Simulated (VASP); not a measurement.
# Hf (Fm-3m) in VASP: notebook

The runs below take Hf through single point, with LDA.

Everything below comes from runs of VASP 6.6.1. Logs are shortened: lines on timing, memory, paths and dates and some standing lists are left out, and cuts for length are marked.

**1. The cell of the first run**

It takes space group Fm-3m (No. 225, cubic). Conventional cell: a = 4.440 Å, b = 4.440 Å, c = 4.440 Å, α = 90.00°, β = 90.00°, γ = 90.00°. Hf (site symmetry m-3m) has 12 Hf at 3.14 Å within 4.1 Å.

This isn't the form of Hf at room conditions, which is hcp.

**2. Single point, LDA**

The input, INCAR:

```
SYSTEM = Hf
PREC = Accurate ; ENCUT = 500
EDIFF = 1E-6 ; ISMEAR = 1
SIGMA = 0.1 ; LREAL = .False.
LASPH = .True. ; NELM = 120
ALGO = Normal ; ISIF = 2
LWAVE = .False. ; LCHARG = .True.
GGA = CA ; LELF = .True.
LVHAR = .True. ; NBANDS = 11
GGA_COMPAT = .False.
```

The input, KPOINTS:

```
regular mesh
0
Gamma
  9 9 9
  0 0 0
```

The input, POSCAR:

```
Hf
1.0
    0.0000000000      2.2200000000      2.2200000000
    2.2200000000      0.0000000000      2.2200000000
    2.2200000000      2.2200000000      0.0000000000
Hf
1
Direct
    0.0000000000      0.0000000000      0.0000000000
```

Potentials or basis: VASP PAW LDA potentials, release 64 (Hf_pv).

Launch:

```bash
cat potpaw_LDA.64/Hf_pv/POTCAR > POTCAR
mpirun -np 1 vasp_std > vasp.out
```

OUTCAR:

```text
SYSTEM = Hf
   PREC = Accurate
   ENCUT = 500
   EDIFF = 1E-6
   ISMEAR = 1
   LREAL = .False.
   LASPH = .True.
   NELM = 120
   ISIF = 2
   GGA = CA

 ion  position               nearest neighbor table
   1  0.000  0.000  0.000-

  LATTYP: Found a face centered cubic cell.
 ALAT       =     4.4400000000

  Lattice vectors:

 A1 = (   0.0000000000,   2.2200000000,   2.2200000000)
 A2 = (   2.2200000000,   0.0000000000,   2.2200000000)
 A3 = (   2.2200000000,   2.2200000000,   0.0000000000)

Analysis of symmetry for initial positions (statically):
=====================================================================
 Subroutine PRICEL returns:
 Original cell was already a primitive cell.

 Routine SETGRP: Setting up the symmetry group for a
 face centered cubic supercell.

 Subroutine GETGRP returns: Found 48 space group operations
 (whereof 48 operations were pure point group operations)
 out of a pool of 48 trial point group operations.

The static configuration has the point symmetry O_h .

Analysis of symmetry for dynamics (positions and initial velocities):
=====================================================================
 Subroutine PRICEL returns:
 Original cell was already a primitive cell.

 Routine SETGRP: Setting up the symmetry group for a
 face centered cubic supercell.

 Subroutine GETGRP returns: Found 48 space group operations
 (whereof 48 operations were pure point group operations)
 out of a pool of 48 trial point group operations.

The dynamic configuration has the point symmetry O_h .

 Subroutine INISYM returns: Found 48 space group operations
 (whereof 48 operations are pure point group operations),
 and found     1 'primitive' translations

----------------------------------------------------------------------------------------

                                     Primitive cell

  volume of cell :      21.8821

  direct lattice vectors                    reciprocal lattice vectors
     0.000000000  2.220000000  2.220000000    -0.225225225  0.225225225  0.225225225
     2.220000000  0.000000000  2.220000000     0.225225225 -0.225225225  0.225225225
     2.220000000  2.220000000  0.000000000     0.225225225  0.225225225 -0.225225225

  length of vectors
     3.139554108  3.139554108  3.139554108     0.390101533  0.390101533  0.390101533

  position of ions in fractional coordinates (direct lattice)
     0.000000000  0.000000000  0.000000000

  ion indices of the primitive-cell ions
   primitive index   ion index
                 1           1

----------------------------------------------------------------------------------------

 KPOINTS: regular mesh

Automatic generation of k-mesh.
 Grid dimensions read from file:
 generate k-points for:    9    9    9

 Generating k-lattice:

  Cartesian coordinates                     Fractional coordinates (reciprocal lattice)
    -0.025025025  0.025025025  0.025025025     0.111111111  0.000000000  0.000000000
     0.025025025 -0.025025025  0.025025025     0.000000000  0.111111111  0.000000000
     0.025025025  0.025025025 -0.025025025     0.000000000  0.000000000  0.111111111

  Length of vectors
     0.043344615  0.043344615  0.043344615

  Shift w.r.t. Gamma in fractional coordinates (k-lattice)
     0.000000000  0.000000000  0.000000000

 Subroutine IBZKPT returns following result:
 ===========================================

 Found     35 irreducible k-points:

 Following reciprocal coordinates:
            Coordinates               Weight
  0.000000  0.000000  0.000000      1.000000
  0.111111  0.000000  0.000000      8.000000
  0.222222  0.000000  0.000000      8.000000
  0.333333  0.000000  0.000000      8.000000
  0.444444  0.000000  0.000000      8.000000
  0.111111  0.111111  0.000000      6.000000
[... 16 lines left out ...]
 -0.333333  0.333333  0.000000     12.000000
  0.444444  0.444444  0.000000      6.000000
 [... further k-points ...]
   k-points           NKPTS =     35   k-points in BZ     NKDIM =     35   number of bands    NBANDS=     11
   number of dos      NEDOS =    301   number of ions     NIONS =      1
   total plane-waves  NPLWV =  13824
   dimension x,y,z NGX =    24 NGY =   24 NGZ =   24
   dimension x,y,z NGXF=    48 NGYF=   48 NGZF=   48
   ions per type =               1
   NGX,Y,Z   is equivalent  to a cutoff of  12.71, 12.71, 12.71 a.u.
   NGXF,Y,Z  is equivalent  to a cutoff of  25.42, 25.42, 25.42 a.u.
 SYSTEM =  Hf
   PREC   = accura    normal or accurate (medium, high low for compatibility)
   ISTART =      0    job   : 0-new  1-cont  2-samecut
   ICHARG =      2    charge: 1-file 2-atom 10-const
   ISPIN  =      1    spin polarized calculation?
   LNONCOLLINEAR =      F non collinear calculations
   LSORBIT =      F    spin-orbit coupling
   LASPH  =      T    aspherical Exc in radial PAW
   ENCUT  =  500.0 eV  36.75 Ry    6.06 a.u.   5.72  5.72  5.72*2*pi/ulx,y,z
   NELM   =    120;   NELMIN=  2; NELMDL= -5     # of ELM steps
   EDIFF  = 0.1E-05   stopping-criterion for ELM
   LREAL  =      F    real-space projection
   EDIFFG = 0.1E-04   stopping-criterion for IOM
   NSW    =      0    number of steps for IOM
   IBRION =     -1    ionic relax: 0-MD 1-quasi-New 2-CG
   NFREE  =      0    steps in history (QN), initial steepest desc. (CG)
   ISIF   =      2    stress and relaxation
   ISYM   =      2    0-nonsym 1-usesym 2-fastsym
   POTIM  = 0.5000    time-step for ionic-motion
   TEBEG  =    0.0;   TEEND  =   0.0 temperature during run
   PSTRESS=    0.0 pullay stress
   NELECT =      10.0000    total number of electrons
   NUPDOWN=      -1.0000    fix difference up-down
   EMIN   =  10.00;   EMAX   =-10.00  energy-range for DOS
   EFERMI =   0.00;   METHOD = LEGACY
   ISMEAR =     1;   SIGMA  =   0.10  broadening in eV -4-tet -1-fermi 0-gaus
   EFERMI_NEDOS =   21; number of points for ismear=-14 and -15
   IALGO  =     38    algorithm
   IMIX   =      4    mixing-type and parameters
     AMIX     =   0.40;   BMIX     =  1.00
     AMIX_MAG =   1.60;   BMIX_MAG =  1.00
  volume/ion in A,a.u.               =      21.88       147.67
  Fermi-wavevector in a.u.,A,eV,Ry     =   1.260991  2.382927 21.634588  1.590097
  Thomas-Fermi vector in A             =   2.394472
   LORBIT       =      0    0 simple, 1 ext, 2 COOP (PROOUT), +10 PAW based schemes
   GGA     = CA    functional components
   LHFCALC =     F    Hartree Fock is set to
   AEXX    =    0.0000 exact exchange contribution
   IVDW    =     0    specifies the selected vdW correction
   LEPSILON=     F    determine dielectric tensor
   LRPA    =     F    only Hartree local field effects (RPA)
 non-spin polarized calculation
 Methfessel and Paxton  Order N= 1 SIGMA  =   0.10
  energy-cutoff  :      500.00
  volume of cell :       21.88
 maximum number of plane-waves:       568
   NGX = 11   NGY = 11   NGZ = 11

 number of electron      10.0000000 magnetization

 Free energy of the ion-electron system (eV)
  ---------------------------------------------------
  ext. energy  EPLUGINS =         0.00000000
  ---------------------------------------------------
  free energy    TOTEN  =       -10.59965866 eV

  energy without entropy =      -10.59589129  energy(sigma->0) =      -10.59840287

 E-fermi :   4.8258     XC(G=0): -11.5744

 val. band max:        4.8131432483   @ k =   0.3333   0.0000   0.0000
 cond. band min:       4.8335713965   @ k =  -0.3333   0.2222   0.0000
 fundamental gap:      0.0204281482
 Fermi energy:         4.8258020040

 k-point     1 :       0.0000    0.0000    0.0000
  band No.  band energies     occupation
      1     -25.0186      2.00000
      2     -25.0186      2.00000
      3     -25.0186      2.00000
      4      -2.4491      2.00000
      5       6.1045     -0.00000
      6       6.1045     -0.00000
      7       6.1045     -0.00000
      8       8.9307      0.00000
      9       8.9307      0.00000
     10      16.2706      0.00000
     11      16.9468      0.00000

 k-point     2 :       0.1111    0.0000    0.0000
  band No.  band energies     occupation
      1     -25.1300      2.00000
      2     -25.0326      2.00000
      3     -25.0326      2.00000
      4      -2.0113      2.00000
      5       5.7016     -0.00000
      6       6.3000     -0.00000
      7       6.3000     -0.00000
      8       8.7342      0.00000
      9       8.7342      0.00000
     10      16.9459      0.00000
     11      17.1754      0.00000

 k-point     3 :       0.2222    0.0000    0.0000
  band No.  band energies     occupation
      1     -25.4032      2.00000
      2     -25.0680      2.00000
      3     -25.0680      2.00000
      4      -0.8663      2.00000
      5       4.9953     -0.03754
      6       6.5010     -0.00000
      7       6.5010     -0.00000
      8       8.7675      0.00000
      9       8.7675      0.00000
     10      16.7118      0.00000
     11      16.9610      0.00000

 k-point     4 :       0.3333    0.0000    0.0000
  band No.  band energies     occupation
      1     -25.6998      2.00000
      2     -25.1079      2.00000
      3     -25.1079      2.00000
      4       0.4027      2.00000
      5       4.8131      1.21236
      6       6.2092     -0.00000
      7       6.2092     -0.00000
      8       9.7724      0.00000
      9       9.7724      0.00000
     10      15.3126      0.00000
     11      16.9470      0.00000
[... 239 lines left out ...]
 k-point    22 :      -0.4444    0.3333    0.0000
  band No.  band energies     occupation
      1     -25.7480      2.00000
      2     -25.4716      2.00000
      3     -25.2782      2.00000
      4       2.2827      2.00000
      5       3.2533      2.00000
      6       5.7138     -0.00000
      7       8.7446      0.00000
      8      11.1480      0.00000
      9      12.1205      0.00000
     10      13.6654      0.00000
     11      16.9443      0.00000

 k-point    23 :      -0.3333    0.3333    0.0000
  band No.  band energies     occupation
      1     -25.6231      2.00000
      2     -25.6159      2.00000
      3     -25.2291      2.00000
      4       2.9775      2.00000
      5       3.5005      2.00000
      6       5.0672     -0.00337
      7       8.0193      0.00000
      8      10.0762      0.00000
      9      11.3210      0.00000
     10      16.3338      0.00000
     11      16.6968      0.00000

 k-point    24 :       0.4444    0.4444    0.0000
  band No.  band energies     occupation
      1     -25.8321      2.00000
      2     -25.3301      2.00000
      3     -25.3301      2.00000
      4       1.4376      2.00000
      5       2.6072      2.00000
      6       7.1653      0.00000
      7      11.0404      0.00000
      8      11.2365      0.00000
      9      11.2365      0.00000
     10      15.6146      0.00000
     11      15.6146      0.00000

 [... further k-points ...]

------------------------ aborting loop because EDIFF is reached ----------------------------------------

  FORCE on cell =-STRESS in cart. coord.  units (eV):
  Direction    XX          YY          ZZ          XY          YZ          ZX
  --------------------------------------------------------------------------------------
  -------------------------------------------------------------------------------------
  Total       -0.6952044     -0.6952044     -0.6952044     -0.0000000      0.0000000     -0.0000000
  in kB      -50.9019207    -50.9019207    -50.9019207     -0.0000000      0.0000000     -0.0000000
  external PRESSURE =     -50.9019207 kB  Pullay stress =       0.0000000 kB

 VOLUME and BASIS-vectors are now :
 -----------------------------------------------------------------------------
  energy-cutoff  :      500.00
  volume of cell :       21.88
      direct lattice vectors                 reciprocal lattice vectors
     0.000000000  2.220000000  2.220000000    -0.225225225  0.225225225  0.225225225
     2.220000000  0.000000000  2.220000000     0.225225225 -0.225225225  0.225225225
     2.220000000  2.220000000  0.000000000     0.225225225  0.225225225 -0.225225225

 POSITION                                       TOTAL-FORCE (eV/Angst)
 -----------------------------------------------------------------------------------
      0.00000      0.00000      0.00000         0.000000      0.000000      0.000000
 -----------------------------------------------------------------------------------
    total drift:                               -0.000000      0.000000      0.000000

  FREE ENERGIE OF THE ION-ELECTRON SYSTEM (eV)
  ---------------------------------------------------
  free  energy   TOTEN  =       -10.5996586648 eV

  energy  without entropy=      -10.5958912901  energy(sigma->0) =      -10.59840287
```

Wall time 11 s (1 thread of AMD EPYC 7R43 (Zen 3), shared host); peak memory 0.09 GiB.

Results:

```yaml
Free_energy: -10.5997 eV
Pressure: -5.1 GPa
Band_gap_on_the_k_mesh: zero (bands 5 and 6 overlap by 1.89 eV)
```

Levels at points of the mesh, in eV from the Fermi level:
```tsv
k point	band 3	band 4	band 5	band 6	band 7	band 8
(0.00, 0.00, 0.00)	-29.84	-7.27	1.28	1.28	1.28	4.10
```

Caveat: the cell stands under tension; spin-orbit coupling is left out, which moves the levels of the heavy elements.

**3. Single point, LDA, non-collinear spin, zero start, spin-orbit coupling**

The input, INCAR:

```
PREC = Accurate
ENCUT = 500
EDIFF = 1E-6
ISMEAR = 1
SIGMA = 0.1
LREAL = F
LASPH = T
NELM = 200
ALGO = Normal
ISIF = 2
LWAVE = F
LCHARG = F
LNONCOLLINEAR = T
MAGMOM = 0 0 0
LORBIT = 11
LSORBIT = T
GGA_COMPAT = F
LORBMOM = T
LMAXMIX = 4
NBANDS = 21
```

The input, KPOINTS:

```
Automatic mesh
0
Gamma
  9 9 9
```

POSCAR is that of step 2.

Potentials or basis: VASP PAW LDA potentials, release 64 (Hf_pv).

Launch:

```bash
cat potpaw_LDA.64/Hf_pv/POTCAR > POTCAR
mpirun -np 1 vasp_ncl > vasp.out
```

OUTCAR:

```text
PREC = Accurate
   ENCUT = 500
   EDIFF = 1E-6
   ISMEAR = 1
   LREAL = F
   LASPH = T
   NELM = 200
   ISIF = 2
   LNONCOLLINEAR = T
   LORBIT = 11
   LSORBIT = T

 ion  position               nearest neighbor table
   1  0.000  0.000  0.000-

  LATTYP: Found a face centered cubic cell.
 ALAT       =     4.4400000000

  Lattice vectors:

 A1 = (   0.0000000000,   2.2200000000,   2.2200000000)
 A2 = (   2.2200000000,   0.0000000000,   2.2200000000)
 A3 = (   2.2200000000,   2.2200000000,   0.0000000000)

Analysis of symmetry for initial positions (statically):
=====================================================================
 Subroutine PRICEL returns:
 Original cell was already a primitive cell.

 Routine SETGRP: Setting up the symmetry group for a
 face centered cubic supercell.

 Subroutine GETGRP returns: Found 48 space group operations
 (whereof 48 operations were pure point group operations)
 out of a pool of 48 trial point group operations.

The static configuration has the point symmetry O_h .

Analysis of symmetry for dynamics (positions and initial velocities):
=====================================================================
 Subroutine PRICEL returns:
 Original cell was already a primitive cell.

 Routine SETGRP: Setting up the symmetry group for a
 face centered cubic supercell.

 Subroutine GETGRP returns: Found 48 space group operations
 (whereof 48 operations were pure point group operations)
 out of a pool of 48 trial point group operations.

The dynamic configuration has the point symmetry O_h .

Analysis of structural, dynamic, and magnetic symmetry:
=====================================================================
 Subroutine PRICEL returns:
[... 748 lines left out ...]
  -------------------------------------------------------------------------------------
  Total       -0.7570949     -0.7570949     -0.7570949      0.0000000     -0.0000000      0.0000000
  in kB      -55.4334560    -55.4334560    -55.4334560      0.0000000     -0.0000000      0.0000000
  external PRESSURE =     -55.4334560 kB  Pullay stress =       0.0000000 kB

 VOLUME and BASIS-vectors are now :
 -----------------------------------------------------------------------------
  energy-cutoff  :      500.00
  volume of cell :       21.88
      direct lattice vectors                 reciprocal lattice vectors
     0.000000000  2.220000000  2.220000000    -0.225225225  0.225225225  0.225225225
     2.220000000  0.000000000  2.220000000     0.225225225 -0.225225225  0.225225225
     2.220000000  2.220000000  0.000000000     0.225225225  0.225225225 -0.225225225

 POSITION                                       TOTAL-FORCE (eV/Angst)
 -----------------------------------------------------------------------------------
      0.00000      0.00000      0.00000        -0.000000      0.000000     -0.000000
 -----------------------------------------------------------------------------------
    total drift:                                0.000000     -0.000000     -0.000000

  FREE ENERGIE OF THE ION-ELECTRON SYSTEM (eV)
  ---------------------------------------------------
  free  energy   TOTEN  =       -11.3088850424 eV

  energy  without entropy=      -11.3052098603  energy(sigma->0) =      -11.30765998

 orbital moment (x)

 # of ion     p       d       tot
 ----------------------------------------
  1         0.000  -0.000  -0.000
 ----------------------------------------
            0.000  -0.000  -0.000

 orbital moment (y)

 # of ion     p       d       tot
 ----------------------------------------
  1         0.000   0.000   0.000
 ----------------------------------------
            0.000   0.000   0.000

 orbital moment (z)

 # of ion     p       d       tot
 ----------------------------------------
  1         0.000   0.000   0.000
 ----------------------------------------
            0.000   0.000   0.000

 Spin-Orbit-Coupling matrix elements

 Ion:    1  E_soc:     -1.4064470
 l=   1
     0.0000000    -0.2261309    -0.2261309
    -0.2261309     0.0000000    -0.2261309
    -0.2261309    -0.2261309     0.0000000
 l=   2
     0.0000000    -0.0018464     0.0000000    -0.0018464    -0.0064305
    -0.0018464     0.0000000    -0.0048229    -0.0018464    -0.0016076
     0.0000000    -0.0048229     0.0000000    -0.0048229     0.0000000
    -0.0018464    -0.0018464    -0.0048229     0.0000000    -0.0016076
    -0.0064305    -0.0016076     0.0000000    -0.0016076     0.0000000
 l=   3
     0.0000000     0.0000000     0.0000000     0.0000000     0.0000000     0.0000000     0.0000000
     0.0000000     0.0000000     0.0000000     0.0000000     0.0000000     0.0000000     0.0000000
     0.0000000     0.0000000     0.0000000     0.0000000     0.0000000     0.0000000     0.0000000
     0.0000000     0.0000000     0.0000000     0.0000000     0.0000000     0.0000000     0.0000000
     0.0000000     0.0000000     0.0000000     0.0000000     0.0000000     0.0000000     0.0000000
     0.0000000     0.0000000     0.0000000     0.0000000     0.0000000     0.0000000     0.0000000
     0.0000000     0.0000000     0.0000000     0.0000000     0.0000000     0.0000000     0.0000000

 total charge

# of ion       s       p       d       tot
------------------------------------------
    1        0.397   6.444   1.621   8.462

 magnetization (x)

# of ion       s       p       d       tot
------------------------------------------
    1        0.000  -0.000  -0.000  -0.000

 magnetization (y)

# of ion       s       p       d       tot
------------------------------------------
    1       -0.000  -0.000   0.000   0.000

 magnetization (z)

# of ion       s       p       d       tot
------------------------------------------
    1        0.000  -0.000   0.000   0.000
```

Wall time 41 s (1 thread of AMD EPYC 7R43 (Zen 3), shared host); peak memory 0.14 GiB.

Results:

```
Free energy                                           : -11.3089 eV
Pressure                                              : -5.5 GPa
Net moment                                            : 0.00 μB per cell
Valence electrons inside the program's atomic spheres : Hf 8.46
```

Moments on the atoms (μB; x, y, z):
```
Hf  0.00 0.00 0.00
```

Caveat: the cell stands under tension.

The gap in the log of VASP goes by the Fermi energy; the results here count the filled bands.